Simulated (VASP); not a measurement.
## MnO (rocksalt type): electric field gradients with PBE

Crystal: MnO (rocksalt type).

```xyz
2
Lattice="0.0000 2.2632 2.2632 2.2632 0.0000 2.2632 2.2632 2.2632 0.0000" Properties=species:S:1:pos:R:3 pbc="T T T"
Mn    0.0000    0.0000    0.0000
O     2.2632    2.2632    2.2632
```

This cell differs from its parent crystal: volume scaled by 1.06.

* Program: VASP 6.6.1
* Task: electric field gradients
* Functional: PBE
* Potentials or basis: VASP PAW PBE potentials, release 64 (Mn_pv, O)
* Cutoff: 520 eV
* k mesh: 13 × 13 × 13
* Occupations: fermi-dirac, width 0.05 eV
* Spin: collinear spin, ferromagnetic start
* Starting moments: [4.0, 0.0] μB
* Dipole correction: no
* Further INCAR settings: ALGO = Normal; EDIFF = 1e-08; NBANDS = 20

```json
{"Pressure": "-5.5 GPa", "Net moment": "4.89 μB per cell", "Site moments": "Mn +4.42; O +0.21 μB", "Valence electrons inside the program's atomic spheres": "Mn 11.30; O 4.96"}
```

Levels at points of the mesh, in eV from the Fermi level:
Spin up:
```
           k point  band 9  band 10  band 11  band 12  band 13  band 14  band 15  band 16
(0.00, 0.00, 0.00)   -3.13    -3.13    -2.64    -2.64    -0.68    13.87    15.95    15.95
```
Spin down:
| k point | band 4 | band 5 | band 6 | band 7 | band 8 | band 9 | band 10 | band 11 |
| --- | --- | --- | --- | --- | --- | --- | --- | --- |
| (0.00, 0.00, 0.00) | -19.31 | -3.04 | -3.04 | -3.04 | 0.68 | 0.94 | 0.94 | 0.94 |

Wall time 42 s on 1 thread of Intel(R) Xeon(R) Platinum 8375C CPU @ 2.90GHz (Ice Lake) (shared host), peak memory 0.18 GiB.

Caveat: without QUAD_EFG the Cq values of the log hold for a quadrupole moment of 1 mb, not for the nuclei; a cell with one magnetic atom can't hold antiferromagnetic order, which such compounds often take; semilocal functionals often make such compounds metallic where correlation or magnetic order opens a gap, which also shifts bond lengths.
